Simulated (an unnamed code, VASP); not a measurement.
**Si3Te in VASP and in the unnamed code**

```xyz
8
Lattice="7.2991 0.0000 0.0000 -3.6496 6.3212 0.0000 0.0000 0.0000 3.4444" Properties=species:S:1:pos:R:3 pbc="T T T"
Si    3.6496    4.4820    0.8611
Si   -2.0568    5.4016    2.5833
Si    1.5928    0.9196    0.8611
Si    0.0000    1.8392    2.5833
Si    5.7063    0.9196    0.8611
Si    2.0568    5.4016    2.5833
Te    0.0000    4.2141    0.8611
Te    3.6496    2.1071    2.5833
```

Change from the starting cell: species swapped into the Ti3Ga type (P6_3/mmc, No. 194).

Alike in both runs: functional PBE; k mesh 6 × 6 × 10; occupations gaussian, width 0.1 eV; no spin polarisation.

The unnamed code relaxed the structure, and its values are those at the end. VASP's run is a single point on that final structure, the one shown.

|  | VASP | unnamed code |
| --- | --- | --- |
| version | VASP 6.6.1 | unnamed code |
| potentials or method | VASP PAW PBE potentials, release 64 (Si, Te) | scalar-relativistic, plane waves, PAW |
| plane-wave cutoff (eV) | 520 | 420 |
| valence electrons in the cell | 36 | 56 |

```tsv
	VASP	unnamed code	unnamed code less VASP
gap on the k mesh at the Fermi level (eV)	none	none	-
pressure (GPa)	0.0	0.0	+0.03
```

A gap of «none» marks a metal or a gap that the smearing closes. VASP's potentials hold 36 valence electrons a cell and the unnamed code's 56, so a difference there can come from the potentials and not from the codes.

Neither program's run includes spin-orbit coupling.

Cost of the runs:

- unnamed code: 187 s of wall time on 1 thread of an Arm Neoverse V2, started by `dft run input.yaml --threads 1 --pin off --max-ram 2560MiB --backend cpu --events-out ev --progress --plain --runs-dir out`.

Each run was timed once on a host shared with other jobs, which can slow it. The unnamed code's time covers its whole relaxation, of 14 steps. The unnamed code was a development build. These times show the scale of the cost.
